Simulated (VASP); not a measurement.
# AgCl (Fm-3m) in VASP: single point with PBEsol

Aim: the single point of AgCl with PBEsol.

Program: VASP 6.6.1. These are calculated values, not measurements. Logs are shortened: lines on timing, memory, paths and dates and some standing lists are left out, and cuts for length are marked.

## 1. The cell of the first run

The structure is cubic, space group Fm-3m (No. 225). Conventional cell: a = 5.448 Å, b = 5.448 Å, c = 5.448 Å, α = 90.00°, β = 90.00°, γ = 90.00°. Within 3.6 Å of Ag (site symmetry m-3m) lie 6 Cl at 2.72 Å. Within 3.6 Å of Cl (site symmetry m-3m) lie 6 Ag at 2.72 Å.

## 2. Single point, PBEsol

Contents of INCAR:

```
PREC     = Accurate       # precision mode
ENCUT    = 500            # plane-wave cutoff, eV
EDIFF    = 1E-6           # SCF threshold, eV
ISMEAR   = 0              # smearing method
SIGMA    = 0.02           # smearing width, eV
LREAL    = F              # projectors in reciprocal space
LASPH    = T              # aspherical terms in the spheres
NELM     = 120            # most SCF steps
ALGO     = Normal         # electronic algorithm
ISIF     = 2              # what is computed and relaxed
LWAVE    = F              # write WAVECAR
LCHARG   = T              # write CHGCAR
GGA      = PS             # functional
LELF     = T              # ELF
LVHAR    = T            
NBANDS   = 16             # bands
GGA_COMPAT= F
```

Contents of KPOINTS:

```
Automatic mesh
0
Gamma
  6 6 6
```

Contents of POSCAR:

```
AgCl
1.0
    0.0000000000      2.7242195743      2.7242195743
    2.7242195743      0.0000000000      2.7242195743
    2.7242195743      2.7242195743      0.0000000000
Ag Cl
1 1
Direct
    0.0000000000      0.0000000000      0.0000000000
    0.5000000000      0.5000000000      0.5000000000
```

Potentials or basis: VASP PAW PBE potentials, release 64 (Ag, Cl).

On the command line:

```console
> cat potpaw_PBE.64/Ag/POTCAR potpaw_PBE.64/Cl/POTCAR > POTCAR
> mpirun -np 1 vasp_std > vasp.out
```

OUTCAR:

```text
PREC = Accurate
   ENCUT = 500
   EDIFF = 1E-6
   ISMEAR = 0
   LREAL = F
   LASPH = T
   NELM = 120
   ISIF = 2
   GGA = PS

 ion  position               nearest neighbor table
   1  0.000  0.000  0.000-   2 2.72   2 2.72   2 2.72   2 2.72   2 2.72   2 2.72
   2  0.500  0.500  0.500-   1 2.72   1 2.72   1 2.72   1 2.72   1 2.72   1 2.72

  LATTYP: Found a face centered cubic cell.
 ALAT       =     5.4484391486

  Lattice vectors:

 A1 = (   0.0000000000,   2.7242195743,   2.7242195743)
 A2 = (   2.7242195743,   0.0000000000,   2.7242195743)
 A3 = (   2.7242195743,   2.7242195743,   0.0000000000)

Analysis of symmetry for initial positions (statically):
=====================================================================
 Subroutine PRICEL returns:
 Original cell was already a primitive cell.

 Routine SETGRP: Setting up the symmetry group for a
 face centered cubic supercell.

 Subroutine GETGRP returns: Found 48 space group operations
 (whereof 48 operations were pure point group operations)
 out of a pool of 48 trial point group operations.

The static configuration has the point symmetry O_h .

Analysis of symmetry for dynamics (positions and initial velocities):
=====================================================================
 Subroutine PRICEL returns:
 Original cell was already a primitive cell.

 Routine SETGRP: Setting up the symmetry group for a
 face centered cubic supercell.

 Subroutine GETGRP returns: Found 48 space group operations
 (whereof 48 operations were pure point group operations)
 out of a pool of 48 trial point group operations.

The dynamic configuration has the point symmetry O_h .

 Subroutine INISYM returns: Found 48 space group operations
 (whereof 48 operations are pure point group operations),
 and found     1 'primitive' translations

----------------------------------------------------------------------------------------

                                     Primitive cell

  volume of cell :      40.4349

  direct lattice vectors                    reciprocal lattice vectors
     0.000000000  2.724219574  2.724219574    -0.183538803  0.183538803  0.183538803
[... 71 lines left out ...]
   ISPIN  =      1    spin polarized calculation?
   LNONCOLLINEAR =      F non collinear calculations
   LSORBIT =      F    spin-orbit coupling
   LASPH  =      T    aspherical Exc in radial PAW
   ENCUT  =  500.0 eV  36.75 Ry    6.06 a.u.   7.02  7.02  7.02*2*pi/ulx,y,z
   NELM   =    120;   NELMIN=  2; NELMDL= -5     # of ELM steps
   EDIFF  = 0.1E-05   stopping-criterion for ELM
   LREAL  =      F    real-space projection
   EDIFFG = 0.1E-04   stopping-criterion for IOM
   NSW    =      0    number of steps for IOM
   IBRION =     -1    ionic relax: 0-MD 1-quasi-New 2-CG
   NFREE  =      0    steps in history (QN), initial steepest desc. (CG)
   ISIF   =      2    stress and relaxation
   ISYM   =      2    0-nonsym 1-usesym 2-fastsym
   POTIM  = 0.5000    time-step for ionic-motion
   TEBEG  =    0.0;   TEEND  =   0.0 temperature during run
   PSTRESS=    0.0 pullay stress
   NELECT =      18.0000    total number of electrons
   NUPDOWN=      -1.0000    fix difference up-down
   EMIN   =  10.00;   EMAX   =-10.00  energy-range for DOS
   EFERMI =   0.00;   METHOD = LEGACY
   ISMEAR =     0;   SIGMA  =   0.02  broadening in eV -4-tet -1-fermi 0-gaus
   EFERMI_NEDOS =   21; number of points for ismear=-14 and -15
   IALGO  =     38    algorithm
   IMIX   =      4    mixing-type and parameters
     AMIX     =   0.40;   BMIX     =  1.00
     AMIX_MAG =   1.60;   BMIX_MAG =  1.00
  volume/ion in A,a.u.               =      20.22       136.43
  Fermi-wavevector in a.u.,A,eV,Ry     =   1.250010  2.362177 21.259450  1.562526
  Thomas-Fermi vector in A             =   2.384024
   LORBIT       =      0    0 simple, 1 ext, 2 COOP (PROOUT), +10 PAW based schemes
   GGA     = PS    functional components
   LHFCALC =     F    Hartree Fock is set to
   AEXX    =    0.0000 exact exchange contribution
   IVDW    =     0    specifies the selected vdW correction
   LEPSILON=     F    determine dielectric tensor
   LRPA    =     F    only Hartree local field effects (RPA)
 non-spin polarized calculation
 Gauss-broadening in eV      SIGMA  =   0.02
  energy-cutoff  :      500.00
  volume of cell :       40.43
 maximum number of plane-waves:      1034
   NGX = 13   NGY = 13   NGZ = 13

 number of electron      18.0000003 magnetization

 Free energy of the ion-electron system (eV)
  ---------------------------------------------------
  ext. energy  EPLUGINS =         0.00000000
  ---------------------------------------------------
  free energy    TOTEN  =        -6.06020461 eV

  energy without entropy =       -6.06020461  energy(sigma->0) =       -6.06020461

 E-fermi :   4.5608     XC(G=0): -10.4968

 val. band max:        4.4115758286   @ k =   0.5000   0.0000   0.0000
 cond. band min:       5.1331563340   @ k =   0.0000   0.0000   0.0000
 fundamental gap:      0.7215805054
 Fermi energy:         4.5608046613

 k-point     1 :       0.0000    0.0000    0.0000
  band No.  band energies     occupation
      1     -11.1034      2.00000
      2       1.7041      2.00000
      3       1.7041      2.00000
      4       1.7041      2.00000
      5       1.7472      2.00000
      6       1.7472      2.00000
[... 281 lines left out ...]
      3       0.0066      2.00000
      4       0.2937      2.00000
      5       2.0045      2.00000
      6       2.2726      2.00000
[... 8 lines left out ...]
     15      18.7322      0.00000
     16      19.5541      0.00000

------------------------ aborting loop because EDIFF is reached ----------------------------------------

  FORCE on cell =-STRESS in cart. coord.  units (eV):
  Direction    XX          YY          ZZ          XY          YZ          ZX
  --------------------------------------------------------------------------------------
  -------------------------------------------------------------------------------------
  Total       -0.0276738     -0.0276738     -0.0276738     -0.0000000     -0.0000000      0.0000000
  in kB       -1.0965360     -1.0965360     -1.0965360     -0.0000000     -0.0000000      0.0000000
  external PRESSURE =      -1.0965360 kB  Pullay stress =       0.0000000 kB

 VOLUME and BASIS-vectors are now :
 -----------------------------------------------------------------------------
  energy-cutoff  :      500.00
  volume of cell :       40.43
      direct lattice vectors                 reciprocal lattice vectors
     0.000000000  2.724219574  2.724219574    -0.183538803  0.183538803  0.183538803
     2.724219574  0.000000000  2.724219574     0.183538803 -0.183538803  0.183538803
     2.724219574  2.724219574  0.000000000     0.183538803  0.183538803 -0.183538803

 POSITION                                       TOTAL-FORCE (eV/Angst)
 -----------------------------------------------------------------------------------
      0.00000      0.00000      0.00000        -0.000000     -0.000000      0.000000
      2.72422      2.72422      2.72422         0.000000      0.000000     -0.000000
 -----------------------------------------------------------------------------------
    total drift:                                0.000000      0.000000      0.000000

  FREE ENERGIE OF THE ION-ELECTRON SYSTEM (eV)
  ---------------------------------------------------
  free  energy   TOTEN  =        -6.0602046061 eV

  energy  without entropy=       -6.0602046061  energy(sigma->0) =       -6.06020461
```

stdout:

```text
POSCAR found type information on POSCAR AgCl
 POSCAR found :  2 types and       2 ions
 scaLAPACK will be used
 -----------------------------------------------------------------------------
|                                                                             |
|                                                                             |
|     You enforced a specific xc type in the INCAR file but a different       |
|     I HOPE YOU KNOW WHAT YOU ARE DOING!                                     |
|                                                                             |
 -----------------------------------------------------------------------------

 LDA part: xc-table for (Slater+PW92), standard interpolation
 POSCAR, INCAR and KPOINTS ok, starting setup
 FFT: planning ... GRIDC
 FFT: planning ... GRID_SOFT
 FFT: planning ... GRID
 WAVECAR not read
 entering main loop
```

It took 8.7 s on 1 thread of AMD EPYC 7R13 (Zen 3), shared host; peak memory 0.13 GiB.

What came out:

* Free energy: -6.0602 eV
* Pressure: -0.1 GPa
* Band gap on the k mesh: 0.72 eV (least direct gap 3.28 eV)

Levels at points of the mesh, in eV from the valence-band top:
```csv
k point,band 7,band 8,band 9,band 10,band 11,band 12
"(0.00, 0.00, 0.00)",-2.56,-2.56,-2.56,0.72,10.72,10.72
"(0.50, 0.00, 0.00)",-1.93,0.00,0.00,3.88,6.74,7.42
"(0.50, 0.50, 0.00)",-2.14,-2.14,-2.02,2.14,7.78,8.63
```

Caveat: semilocal functionals underestimate gaps, and a narrow one can read as zero; the PAW data sets were made with another functional, which shifts forces and pressure a little. A k mesh can miss the band edges.
